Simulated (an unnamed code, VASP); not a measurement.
# ZrHgCl6: VASP beside the unnamed code

```xyz
8
Lattice="4.2835 0.0000 0.0000 0.0000 4.2835 0.0000 0.0000 0.0000 9.5410" Properties=species:S:1:pos:R:3 pbc="T T T"
Zr    0.0000    0.0000    0.0000
Hg    0.0000    0.0000    4.7705
Cl    2.1417    2.1417    0.0000
Cl    2.1417    2.1417    4.7705
Cl    2.1417    0.0000    1.8329
Cl    2.1417    0.0000    7.7081
Cl    0.0000    2.1417    1.8329
Cl    0.0000    2.1417    7.7081
```

Alike in both runs: task single point; functional r2SCAN; dispersion rVV10; k mesh 6 × 6 × 4; occupations fermi-dirac, width 0.03 eV; no spin polarisation.

|  | VASP | unnamed code |
| --- | --- | --- |
| version | VASP 6.6.1 | unnamed code |
| potentials or method | VASP PAW PBE potentials, release 64 (Zr_sv, Hg, Cl) | plane waves, PAW |
| plane-wave cutoff (eV) | 520 | 500 |
| valence electrons in the cell | 66 | 74 |

```tsv
	VASP	unnamed code	unnamed code less VASP
pressure (GPa)	0.0	0.0	+0.03
```

VASP's potentials were made for PBE, not for r2SCAN. VASP's potentials hold 66 valence electrons a cell and the unnamed code's 74, so a difference there can come from the potentials and not from the codes.

Spin-orbit coupling is off throughout.

Run times:

|  | VASP | unnamed code |
| --- | --- | --- |
| wall time | not given | 16 s |
| run on | 1 core | 4 threads |
| processor | Intel Xeon 6975P-C (Granite Rapids) | Arm Neoverse V1 |
| launch command | `mpirun -np 1 vasp_std > vasp.out` | `dft run input.yaml --threads 4 --pin off --max-ram 4608MiB --backend cpu --events-out ev --progress --plain --runs-dir out` |

Each time is that of a single run on a host shared with other jobs, which can slow it. A run may also have computed things that aren't shown. The unnamed code was a development build.
